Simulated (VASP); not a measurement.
A run of VASP 6.6.1 is set up as follows.

File INCAR:

```
SYSTEM = CaAlBrCl3
ALGO = Normal
EDIFF = 1E-6
ENCUT = 500
GGA = PE
GGA_COMPAT = .False.
ISIF = 2
ISMEAR = 0
LASPH = .True.
LCHARG = .False.
LREAL = .False.
LWAVE = .False.
NBANDS = 30
NELM = 120
PREC = Accurate
SIGMA = 0.2
```

Contents of KPOINTS:

```
k-points
0
Gamma
  3 3 3
  0 0 0
```

POSCAR

```
CaAlBrCl3
1.0
    7.8477209000     -0.5106059079      0.9587330658
    0.1028529189      4.9067193906      1.6351405727
    3.4734345871      3.4072315582      5.8527991521
Ca Al Br Cl
1 1 1 3
Direct
    0.5000000000      0.5000000000      0.0000000000
    0.0000000000      0.5000000000      0.0000000000
    0.0000000000      0.0000000000      0.0000000000
    0.0000000000      0.0000000000      0.5000000000
    0.5000000000      0.0000000000      0.0000000000
    0.5000000000      0.0000000000      0.5000000000
```

Potentials or basis: VASP PAW PBE potentials, release 64 (Ca_sv, Al, Br, Cl).

The run is started by

```sh
$ cat potpaw_PBE.64/Ca_sv/POTCAR potpaw_PBE.64/Al/POTCAR potpaw_PBE.64/Br/POTCAR potpaw_PBE.64/Cl/POTCAR > POTCAR
$ mpirun -np 1 vasp_std > vasp.out
```

Estimate the band gap on the k mesh.

zero (an odd number of electrons rules out a gap without spin polarisation).

Estimate the pressure.

0.1 GPa.

Stress tensor (GPa, compression positive):
```
0.17 0.00 0.08
0.00 0.02 0.00
0.08 0.00 0.10
```

Caveat: the k points lie up to 0.40 Å⁻¹ apart, too coarse for converged energies and pressures of a metal; an odd number of electrons without spin polarisation forces a metal; a magnetic or distorted state may lie lower.

Timing: the PBE single point behind this (6 atoms in its input) took 94 s of wall time on one MPI rank of Intel Xeon 8481C. The host was shared with other jobs.
